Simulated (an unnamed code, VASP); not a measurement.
## Sn2Te3Se in VASP and in the unnamed code

```xyz
6
Lattice="3.2904 1.8997 5.1753 -3.2904 1.8997 5.1753 0.0000 -3.7994 5.1753" Properties=species:S:1:pos:R:3 pbc="T T T"
Sn    0.0000    0.0000    9.7318
Sn    0.0000    0.0000    5.7941
Te   -1.6452    0.9499    2.5876
Te    1.6452    0.9499    2.5876
Te    0.0000   -1.8997    2.5876
Se    0.0000    0.0000    0.0000
```

Change from the starting cell: species swapped into the Er2Al3Co type (R-3m, No. 166).

Alike in both runs: task single point; functional PBE; k mesh 3 × 3 × 3; occupations gaussian, width 0.1 eV; no spin polarisation.

|  | VASP | unnamed code |
| --- | --- | --- |
| version | VASP 6.6.1 | unnamed code |
| potentials or method | VASP PAW PBE potentials, release 64 (Sn_d, Te, Se) | scalar-relativistic, plane waves, PAW |
| plane-wave cutoff (eV) | 520 | 420 |
| valence electrons in the cell | 52 | 92 |

|  | VASP | unnamed code | unnamed code less VASP |
| --- | --- | --- | --- |
| gap on the k mesh at the Fermi level (eV) | none | none | - |
| pressure (GPa) | -3.5 | -3.5 | +0.05 |
| traceless stress, the component that is largest in VASP (GPa) | -1.64 | -1.65 | -0.005 |

A gap of «none» marks a metal or a gap that the smearing closes. VASP's potentials hold 52 valence electrons a cell and the unnamed code's 92, so a difference there can come from the potentials and not from the codes.

The k mesh is coarse, so the values compare programs but aren't converged. Neither program's run includes spin-orbit coupling.

How long it took:

|  | VASP | unnamed code |
| --- | --- | --- |
| wall time | not given | 5.3 s |
| run on | 1 core | 1 thread |
| processor | Intel Xeon 8259CL | Intel Xeon at 2.7 GHz |
| launch command | `mpirun -np 1 vasp_std > vasp.out` | `dft run input.yaml --threads 1 --pin off --max-ram 2560MiB --backend cpu --events-out ev --progress --plain --runs-dir out` |

Each run was timed once on a shared host, so it is rough. A run may also have computed things that aren't shown. The unnamed code was a development build.
